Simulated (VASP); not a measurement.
Write the native input for VASP 6.6.1 that does the following.

* Task: relaxation of cell and atoms
* Functional: BLYP
* Dispersion: D4
* Potentials or basis: VASP PAW PBE potentials, release 64 (Cu, O)
* Cutoff: 600 eV
* k mesh: 10 × 10 × 5
* Occupations: fermi-dirac, width 0.05 eV
* Spin: no spin polarisation
* Dipole correction: no
* Further INCAR settings: ALGO = Normal; EDIFF = 1e-07; IBRION = 2; EDIFFG = -0.01; NSW = 60; ISIF = 3

The structure of CuO lies in POSCAR:

```
CuO
1.0
    2.3418500000     -1.7113000000      0.0000000000
    2.3418500000      1.7113000000      0.0000000000
   -0.8500274268      0.0000000000      5.0578693947
Cu O
2 2
Direct
    0.5000000000      0.0000000000      0.5000000000
    0.0000000000      0.5000000000      0.0000000000
    0.4184000000      0.5816000000      0.7500000000
    0.5816000000      0.4184000000      0.2500000000
```

These files were run (other wordings do the same):

INCAR

```
PREC = Accurate ; ENCUT = 600
EDIFF = 1E-7 ; ISMEAR = -1
SIGMA = 0.05 ; LREAL = False
LASPH = True ; NELM = 60
ALGO = Normal ; ISIF = 3
LWAVE = False ; LCHARG = False
GGA = B5 ; ALDAX = 1.0
AGGAX = 1.0 ; AGGAC = 1.0
ALDAC = 0.0 ; IVDW = 13
VDW_S6 = 1.0 ; VDW_S8 = 2.34076671
VDW_A1 = 0.44488865 ; VDW_A2 = 4.0933009
IBRION = 2 ; NSW = 60
EDIFFG = -0.01
```

KPOINTS

```
Automatic mesh
0
Gamma
  10 10 5
```

Potentials or basis: VASP PAW PBE potentials, release 64 (Cu, O).

Launch:

```bash
$ cat potpaw_PBE.64/Cu/POTCAR potpaw_PBE.64/O/POTCAR > POTCAR
$ mpirun -np 1 vasp_std > vasp.out
```

Results of the run:

```json
{
  "Relaxed volume": "11.03 Å³/atom",
  "Relaxed cell": "a = 2.919 Å, b = 2.919 Å, c = 5.191 Å, α = 90.85°, β = 90.85°, γ = 86.26°",
  "Space group after relaxing (to 0.1 Å)": "C2/c (No. 15)",
  "Energy gained by relaxing": "32.1 meV/atom",
  "Ionic steps": "35",
  "Pressure after relaxing": "0.0 GPa",
  "Largest force after relaxing": "0.007 eV/Å",
  "Band gap on the k mesh": "zero (bands 17 and 18 overlap by 0.86 eV)",
  "Dispersion energy per atom": "-0.564 eV"
}
```

Caveat: the PAW data sets were made with another functional, which shifts forces and pressure a little; semilocal functionals often make such compounds metallic where correlation or magnetic order opens a gap, which also shifts bond lengths.

It took 25 min on 1 thread of Intel(R) Xeon(R) 6975P-C (Granite Rapids) (shared host), peak memory 0.28 GiB.
